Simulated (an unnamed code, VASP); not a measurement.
**PtS2: VASP beside the unnamed code**

```
S Pt
1.0
     3.54153    0.00000    0.00000
    -1.77076    3.06705    0.00000
     0.00000    0.00000   22.46706
S Pt
4 2
Cartesian
  1.7708 1.0224 4.5000
  0.0000 2.0447 6.9835
  -0.2951 2.5559 10.7735
  1.4756 1.5335 13.2571
  0.0000 0.0000 5.7418
  1.4756 3.5782 12.0153
```

Alike in both runs: task single point; functional PBE; dispersion D3(BJ); k mesh 9 × 9 × 1; occupations gaussian, width 0.05 eV; no spin polarisation.

|  | VASP | unnamed code |
| --- | --- | --- |
| version | VASP 6.6.1 | unnamed code |
| potentials or method | VASP PAW PBE potentials, release 64 (S, Pt) | scalar-relativistic, plane waves, PAW |
| plane-wave cutoff (eV) | 520 | 420 |
| valence electrons in the cell | 44 | 60 |

VASP gave:

- gap on the k mesh at the Fermi level (eV): 1.55
- least direct gap on the mesh (eV): 1.64
- rms of the force components (eV/Å): 0.021

Task: What did the unnamed code give for the same quantities?

Result: gap on the k mesh at the Fermi level (eV): 1.55; least direct gap on the mesh (eV): 1.63; rms of the force components (eV/Å): 0.019.

VASP's potentials hold 44 valence electrons a cell and the unnamed code's 60, so a difference there can come from the potentials and not from the codes.

Neither program's run includes spin-orbit coupling.

Cost of the runs:

- unnamed code: 38 s of wall time on 1 thread of an Arm Neoverse V2, started by `dft run input.yaml --threads 1 --pin off --max-ram 3072MiB --backend cpu --events-out ev --progress --plain --runs-dir out`.

Each run was timed once on a host shared with other jobs, which can slow it. A time includes anything else that the run computed. The unnamed code was a development build.
